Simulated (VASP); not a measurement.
# CaTlSnH (P1) in VASP: single point with PBE0

Aim: the single point of CaTlSnH with PBE0.

Program: VASP 6.6.1. These are calculated values, not measurements. Logs are shortened: lines on timing, memory, paths and dates and some standing lists are left out, and cuts for length are marked.

## 1. The cell of the first run

The typed cell holds 4 atoms: a = 4.483 Å, b = 4.465 Å, c = 5.100 Å, α = 90.57°, β = 91.36°, γ = 60.54°.

## 2. Single point, PBE0

File POSCAR:

```
CaTlSnH
1.0
    2.2638092300      3.8686526800     -0.0534209500
   -2.2464436200      3.8586264900     -0.0224049200
   -0.0351376600     -0.0495949900      5.0993121800
H Sn Tl Ca
1 1 1 1
Direct
    0.6695840000      0.6677680000      0.9642940000
    0.3450130000      0.3187510000      0.4465770000
    0.6563880000      0.6838200000      0.6244430000
    0.0181650000      0.9905370000      0.9966680000
```

File INCAR.step1:

```
SYSTEM = CaTlSnH
  PREC = Accurate
  ENCUT = 400
  EDIFF = 1E-5
  ISMEAR = 1
  SIGMA = 0.0484
  LREAL = .False.
  LASPH = .True.
  NELM = 120
  ALGO = Normal
  ISIF = 2
  LWAVE = .True.
  NBANDS = 27
  GGA = PE
  GGA_COMPAT = .False.
```

File INCAR.step2:

```
SYSTEM = CaTlSnH
  PREC = Accurate
  ENCUT = 400
  EDIFF = 1E-6
  ISMEAR = 1
  SIGMA = 0.0484
  LREAL = .False.
  LASPH = .True.
  NELM = 120
  ALGO = Normal
  ISIF = 2
  LWAVE = .False.
  LCHARG = .True.
  GGA = PE
  LHFCALC = .True.
  AEXX = 0.25
  PRECFOCK = Normal
  LELF = .True.
  LVHAR = .True.
  NBANDS = 27
  ISTART = 1
  GGA_COMPAT = .False.
```

File KPOINTS:

```
Automatic mesh
0
Gamma
  3 3 2
  0 0 0
```

Potentials or basis: VASP PAW PBE potentials, release 64 (H, Sn_d, Tl_d, Ca_sv).

Command:

```bash
$ cat potpaw_PBE.64/H/POTCAR potpaw_PBE.64/Sn_d/POTCAR potpaw_PBE.64/Tl_d/POTCAR potpaw_PBE.64/Ca_sv/POTCAR > POTCAR
$ cp INCAR.step1 INCAR
$ mpirun -np 1 vasp_std > vasp.out
$ cp INCAR.step2 INCAR
$ mpirun -np 1 vasp_std > vasp.out
```

OUTCAR:

```text
SYSTEM = CaTlSnH
   PREC = Accurate
   ENCUT = 400
   EDIFF = 1E-6
   ISMEAR = 1
   LREAL = .False.
   LASPH = .True.
   NELM = 120
   ISIF = 2
   GGA = PE
   LHFCALC = .True.
   AEXX = 0.25
   PRECFOCK = Normal
   ISTART = 1

 ion  position               nearest neighbor table
   1  0.670  0.668  0.964-   3 1.73
   2  0.345  0.319  0.447-   3 2.63   3 2.75   3 2.86   4 3.38
   3  0.656  0.684  0.624-   1 1.73   2 2.63   2 2.75   2 2.86   4 3.16   4 3.18   4 3.29
   4  0.018  0.991  0.997-   3 3.16   3 3.18   3 3.29   2 3.38

  LATTYP: Found a triclinic cell.
 ALAT       =     4.4649758463
 B/A-ratio  =     2.0549060136
 C/A-ratio  =     1.0101668616
 COS(alpha) =     0.0038418344
 COS(beta)  =     0.5011569035
 COS(gamma) =     0.7213845016

  Lattice vectors:

 A1 = (   2.2464436200,  -3.8586264900,   0.0224049200)
 A2 = (   0.0177720500,  -7.6776841800,  -5.0234863100)
 A3 = (   4.5102528500,   0.0100261900,  -0.0310160300)

Analysis of symmetry for initial positions (statically):
=====================================================================
 Subroutine PRICEL returns:
 Original cell was already a primitive cell.

 Routine SETGRP: Setting up the symmetry group for a
 triclinic supercell.

 Subroutine GETGRP returns: Found  1 space group operations
 (whereof  1 operations were pure point group operations)
 out of a pool of  2 trial point group operations.

The static configuration has the point symmetry C_1 .

Analysis of symmetry for dynamics (positions and initial velocities):
=====================================================================
 Subroutine PRICEL returns:
 Original cell was already a primitive cell.

 Routine SETGRP: Setting up the symmetry group for a
 triclinic supercell.

 Subroutine GETGRP returns: Found  1 space group operations
 (whereof  1 operations were pure point group operations)
 out of a pool of  2 trial point group operations.

The dynamic configuration has the point symmetry C_1 .

 Subroutine INISYM returns: Found  1 space group operations
 (whereof  1 operations are pure point group operations),
 and found     1 'primitive' translations

----------------------------------------------------------------------------------------

                                     Primitive cell

  volume of cell :      88.8475

  direct lattice vectors                    reciprocal lattice vectors
     2.263809230  3.868652680 -0.053420950     0.221449544  0.128941270  0.002779994
    -2.246443620  3.858626490 -0.022404920    -0.222007673  0.129907964 -0.000266319
    -0.035137660 -0.049594990  5.099312180     0.001344491  0.001921581  0.196132833

  length of vectors
     4.482650955  4.464975846  5.099674404     0.256268375  0.257222777  0.196146854

  position of ions in fractional coordinates (direct lattice)
     0.669584000  0.667768000  0.964294000
     0.345013000  0.318751000  0.446577000
     0.656388000  0.683820000  0.624443000
     0.018165000  0.990537000  0.996668000

  ion indices of the primitive-cell ions
   primitive index   ion index
                 1           1
                 2           2
                 3           3
                 4           4

----------------------------------------------------------------------------------------

 KPOINTS: Automatic mesh

Automatic generation of k-mesh.
 Grid dimensions read from file:
 generate k-points for:    3    3    2

 Generating k-lattice:

  Cartesian coordinates                     Fractional coordinates (reciprocal lattice)
     0.073816515  0.042980423  0.000926665     0.333333333 -0.000000000  0.000000000
    -0.074002558  0.043302655 -0.000088773     0.000000000  0.333333333 -0.000000000
     0.000672246  0.000960791  0.098066416    -0.000000000  0.000000000  0.500000000

  Length of vectors
     0.085422792  0.085740926  0.098073427

  Shift w.r.t. Gamma in fractional coordinates (k-lattice)
     0.000000000  0.000000000  0.000000000

 Subroutine IBZKPT returns following result:
 ===========================================

 Found     10 irreducible k-points:

 Following reciprocal coordinates:
            Coordinates               Weight
  0.000000  0.000000  0.000000      1.000000
  0.333333  0.000000  0.000000      2.000000
 -0.000000  0.333333  0.000000      2.000000
  0.333333  0.333333  0.000000      2.000000
 -0.333333  0.333333 -0.000000      2.000000
  0.000000 -0.000000  0.500000      1.000000
  0.333333  0.000000  0.500000      2.000000
  0.000000  0.333333  0.500000      2.000000
  0.333333  0.333333  0.500000      2.000000
 -0.333333  0.333333  0.500000      2.000000
   k-points           NKPTS =     10   k-points in BZ     NKDIM =     18   number of bands    NBANDS=     27
   number of dos      NEDOS =    301   number of ions     NIONS =      4
   total plane-waves  NPLWV =  32400
   dimension x,y,z NGX =    30 NGY =   30 NGZ =   36
   dimension x,y,z NGXF=    60 NGYF=   60 NGZF=   72
   ions per type =               1   1   1   1
   NGX,Y,Z   is equivalent  to a cutoff of  11.13, 11.17, 11.74 a.u.
   NGXF,Y,Z  is equivalent  to a cutoff of  22.25, 22.34, 23.47 a.u.
 SYSTEM =  CaTlSnH
   PREC   = accura    normal or accurate (medium, high low for compatibility)
   ISTART =      1    job   : 0-new  1-cont  2-samecut
   ICHARG =      0    charge: 1-file 2-atom 10-const
   ISPIN  =      1    spin polarized calculation?
   LNONCOLLINEAR =      F non collinear calculations
   LSORBIT =      F    spin-orbit coupling
   LASPH  =      T    aspherical Exc in radial PAW
   ENCUT  =  400.0 eV  29.40 Ry    5.42 a.u.   7.31  7.28  8.32*2*pi/ulx,y,z
   NELM   =    120;   NELMIN=  2; NELMDL=  0     # of ELM steps
   EDIFF  = 0.1E-05   stopping-criterion for ELM
   LREAL  =      F    real-space projection
   EDIFFG = 0.1E-04   stopping-criterion for IOM
   NSW    =      0    number of steps for IOM
   IBRION =     -1    ionic relax: 0-MD 1-quasi-New 2-CG
   NFREE  =      0    steps in history (QN), initial steepest desc. (CG)
   ISIF   =      2    stress and relaxation
   ISYM   =      3    0-nonsym 1-usesym 2-fastsym
   POTIM  = 0.5000    time-step for ionic-motion
   TEBEG  =    0.0;   TEEND  =   0.0 temperature during run
   PSTRESS=    0.0 pullay stress
   NELECT =      38.0000    total number of electrons
   NUPDOWN=      -1.0000    fix difference up-down
   EMIN   =  10.00;   EMAX   =-10.00  energy-range for DOS
   EFERMI =   0.00;   METHOD = LEGACY
   ISMEAR =     1;   SIGMA  =   0.05  broadening in eV -4-tet -1-fermi 0-gaus
   EFERMI_NEDOS =   21; number of points for ismear=-14 and -15
   IALGO  =     38    algorithm
   IMIX   =      1    mixing-type and parameters
     AMIX     =   0.40;   BMIX     =  1.00
     AMIX_MAG =   1.60;   BMIX_MAG =  1.00
  volume/ion in A,a.u.               =      22.21       149.89
  Fermi-wavevector in a.u.,A,eV,Ry     =   1.233448  2.330880 20.699838  1.521395
  Thomas-Fermi vector in A             =   2.368178
   LORBIT       =      0    0 simple, 1 ext, 2 COOP (PROOUT), +10 PAW based schemes
   GGA     = PE    functional components
   LHFCALC =     T    Hartree Fock is set to
   PRECFOCK=normal    Normal, Fast or Accurate (Low or Medium for compatibility)
   ENCUT4O =  -1.0   cutoff for four orbital integrals eV
   NKREDX  =     1    reduce k-point grid by
   NKREDY  =     1    reduce k-point grid by
   NKREDZ  =     1    reduce k-point grid by
   AEXX    =    0.2500 exact exchange contribution
   HFSCREEN=    0.0000 screening length (either q_TF or 0.3 A-1)
   HFSCREENC=   0.0000 screening length for correlation (either q_TF or 0.3 A-1)
   ENCUTFOCK=  -1.0 apply spherical cutoff to Coloumb kernel
   IVDW    =     0    specifies the selected vdW correction
   LEPSILON=     F    determine dielectric tensor
   LRPA    =     F    only Hartree local field effects (RPA)
 non-spin polarized calculation
 Methfessel and Paxton  Order N= 1 SIGMA  =   0.05
  energy-cutoff  :      400.00
  volume of cell :       88.85
 maximum number of plane-waves:      1638
 NGX is ok and might be reduce to    30
  NGX = 24; NGY = 24; NGZ = 28

 number of electron      38.0000005 magnetization

 Free energy of the ion-electron system (eV)
  ---------------------------------------------------
  ext. energy  EPLUGINS =         0.00000000
  ---------------------------------------------------
  free energy    TOTEN  =       -13.69977202 eV

  energy without entropy =      -13.69825498  energy(sigma->0) =      -13.69926634

 E-fermi :   6.6437     XC(G=0):  -7.6150

 val. band max:        6.6436949612   @ k =  -0.3333   0.3333  -0.0000
 cond. band min:       6.9130787733   @ k =   0.0000  -0.0000   0.5000
 fundamental gap:      0.2693838121
 Fermi energy:         6.6436949612

 k-point     1 :       0.0000    0.0000    0.0000
  band No.  band energies     occupation
      1     -40.1161      2.00000
      2     -19.6945      2.00000
      3     -19.6193      2.00000
      4     -19.6100      2.00000
      5     -18.1437      2.00000
      6     -18.1235      2.00000
[... 19 lines left out ...]
     26      10.8299      0.00000
     27      10.9913      0.00000

 k-point     2 :       0.3333    0.0000    0.0000
  band No.  band energies     occupation
      1     -40.1147      2.00000
      2     -19.6924      2.00000
      3     -19.6495      2.00000
      4     -19.6162      2.00000
      5     -18.1426      2.00000
      6     -18.1240      2.00000
[... 19 lines left out ...]
     26      11.7772      0.00000
     27      12.6196      0.00000

 k-point     3 :      -0.0000    0.3333    0.0000
  band No.  band energies     occupation
      1     -40.1147      2.00000
      2     -19.6920      2.00000
      3     -19.6415      2.00000
      4     -19.6238      2.00000
      5     -18.1496      2.00000
      6     -18.1208      2.00000
[... 174 lines left out ...]
      1     -40.1145      2.00000
      2     -19.6971      2.00000
      3     -19.6446      2.00000
      4     -19.6220      2.00000
      5     -18.1446      2.00000
      6     -18.1238      2.00000
[... 19 lines left out ...]
     26      11.6588      0.00000
     27      11.7562      0.00000

 k-point    10 :      -0.3333    0.3333    0.5000
  band No.  band energies     occupation
      1     -40.1138      2.00000
      2     -19.6958      2.00000
      3     -19.6490      2.00000
      4     -19.6357      2.00000
      5     -18.1454      2.00000
      6     -18.1226      2.00000
[... 19 lines left out ...]
     26      12.0284      0.00000
     27      13.5664      0.00000

------------------------ aborting loop because EDIFF is reached ----------------------------------------

  FORCE on cell =-STRESS in cart. coord.  units (eV):
  Direction    XX          YY          ZZ          XY          YZ          ZX
  --------------------------------------------------------------------------------------
  -------------------------------------------------------------------------------------
  Total        2.3417888      2.2319022      4.8451107     -1.5034154     -0.0404418      0.8771147
  in kB       42.2292414     40.2476681     87.3713926    -27.1109381     -0.7292820     15.8169208
  external PRESSURE =      56.6161007 kB  Pullay stress =       0.0000000 kB

 VOLUME and BASIS-vectors are now :
 -----------------------------------------------------------------------------
  energy-cutoff  :      400.00
  volume of cell :       88.85
      direct lattice vectors                 reciprocal lattice vectors
     2.263809230  3.868652680 -0.053420950     0.221449544  0.128941270  0.002779994
    -2.246443620  3.858626490 -0.022404920    -0.222007673  0.129907964 -0.000266319
    -0.035137660 -0.049594990  5.099312180     0.001344491  0.001921581  0.196132833

 POSITION                                       TOTAL-FORCE (eV/Angst)
 -----------------------------------------------------------------------------------
     -0.01818      5.11923      4.86651         0.054470     -0.027677      1.987213
      0.04930      2.54253      2.25166        -1.090021      0.250200     -1.309700
     -0.07217      5.14697      3.13384         1.153699     -0.227951     -1.062736
     -2.21908      3.84296      5.05916        -0.118147      0.005428      0.385223
 -----------------------------------------------------------------------------------
    total drift:                               -0.000336      0.000047     -0.001079

  FREE ENERGIE OF THE ION-ELECTRON SYSTEM (eV)
  ---------------------------------------------------
  free  energy   TOTEN  =       -13.6997720189 eV

  energy  without entropy=      -13.6982549758  energy(sigma->0) =      -13.69926634
```

Run time: 25 min. Hardware: 1 thread of Intel Xeon 8259CL, shared host; peak memory 0.18 GiB.

What came out:

```yaml
Free_energy: -13.6998 eV
Pressure: 5.7 GPa
Largest_force: 1.988 eV/Å
Band_gap_on_the_k_mesh: zero (bands 19 and 20 overlap by 0.27 eV)
```

Forces on the atoms (eV/Å):
```
H    0.054 -0.028  1.987
Sn  -1.090  0.250 -1.310
Tl   1.154 -0.228 -1.063
Ca  -0.118  0.005  0.385
```

Stress tensor (GPa, compression positive):
```
 4.22 -2.71  1.58
-2.71  4.02 -0.07
 1.58 -0.07  8.74
```

Caveat: the k points lie up to 0.62 Å⁻¹ apart; the PAW data sets were made with another functional, which shifts forces and pressure a little; spin-orbit coupling is left out, which moves the levels of the heavy elements.

The gap in the log of VASP goes by the Fermi energy; the results here count the filled bands.